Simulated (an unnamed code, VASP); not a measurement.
Si4N5: VASP beside the unnamed code

File INCAR:

```
PREC = Accurate
ENCUT = 600
EDIFF = 1E-7
ISMEAR = 0
SIGMA = 0.1
LREAL = F
LASPH = T
NELM = 60
ALGO = Normal
ISIF = 3
LWAVE = F
LCHARG = F
GGA = PE
IBRION = 2
NSW = 90
EDIFFG = -0.04
```

Contents of KPOINTS:

```
Automatic mesh
0
Gamma
  6 6 2
```

The input POSCAR:

```
Si4N5
1.0
    3.6195684800      0.0000000000      0.0000000000
   -1.8097842400      3.1346382500      0.0000000000
    0.0000000000      0.0000000000      9.2760650400
Si N
4 5
Direct
    0.3333333300      0.6666666700      0.2477910000
    0.3333333300      0.6666666700      0.7522090000
    0.0000000000      0.0000000000      0.5000000000
    0.0000000000      0.0000000000      0.0000000000
    0.6666666700      0.3333333300      0.3749189900
    0.6666666700      0.3333333300      0.8763970100
    0.6666666700      0.3333333300      0.6250810100
    0.6666666700      0.3333333300      0.1236029900
    0.3333333300      0.6666666700      0.5000000000
```

Input for the unnamed code:

```yaml
crystal:
  lattice:
    - [3.61956848, 0.0, 0.0]
    - [-1.80978424, 3.13463825, 0.0]
    - [0.0, 0.0, 9.27606504]
  atoms:
    - { symbol: Si, position: [0.33333333, 0.66666667, 0.247791] }
    - { symbol: Si, position: [0.33333333, 0.66666667, 0.752209] }
    - { symbol: Si, position: [0.0, 0.0, 0.5] }
    - { symbol: Si, position: [0.0, 0.0, 0.0] }
    - { symbol: "N", position: [0.66666667, 0.33333333, 0.37491899] }
    - { symbol: "N", position: [0.66666667, 0.33333333, 0.87639701] }
    - { symbol: "N", position: [0.66666667, 0.33333333, 0.62508101] }
    - { symbol: "N", position: [0.66666667, 0.33333333, 0.12360299] }
    - { symbol: "N", position: [0.33333333, 0.66666667, 0.5] }
basis:
  ecutwfc: 420
kpoints:
  mp_grid: { grid: [6, 6, 2] }
hamiltonian:
  xc: pbe
scf:
  occupations: { method: gaussian, width: 0.1 }
  lower_state_search: "off"
output:
  forces: true
  stress: true
  eigenvalues: true
relax:
  adjacent_minimum: "off"
  f_tol: 0.04
  max_steps: 70
  cell: { stress_tol: 0.4 }
```

Change from the starting cell: species swapped into the Mn5Sb4 type (P-6m2, No. 187).

Alike in both runs: task relaxation of cell and atoms; functional PBE; k mesh 6 × 6 × 2; occupations gaussian, width 0.1 eV; no spin polarisation.

|  | VASP | unnamed code |
| --- | --- | --- |
| version | VASP 6.6.1 | unnamed code |
| potentials or method | VASP PAW PBE potentials, release 64 (Si, N) | scalar-relativistic, plane waves, PAW |
| plane-wave cutoff (eV) | 600 | 420 |
| valence electrons in the cell | 41 | 41 |

```tsv
	VASP	unnamed code	unnamed code less VASP
gap on the k mesh at the Fermi level, each at its own relaxed structure (eV)	none	none	-
relaxed volume (Å³/atom)	9.30	9.41	+0.113
relaxed length of the cell vector where the two differ most in proportion (Å)	12.102	12.219	+0.1175
```

A gap of «none» marks a metal or a gap that the smearing closes.

Noted on VASP's run: the volume moved by over 15 %.

Time and hardware:

|  | VASP | unnamed code |
| --- | --- | --- |
| wall time | not given | 102 s |
| run on | 1 core | 1 thread |
| processor | Intel Xeon Platinum 8259CL (Skylake/Cascade Lake) | Intel Xeon Platinum 8488C (Sapphire Rapids) |
| launch command | `mpirun -np 1 vasp_std > vasp.out` | `dft run input.yaml --threads 1 --pin off --max-ram 2560MiB --backend cpu --events-out ev --progress --plain --runs-dir out` |

Each run was timed once on a shared host, so it is rough. The unnamed code's time covers its whole relaxation, of 19 steps. The unnamed code was a development build.
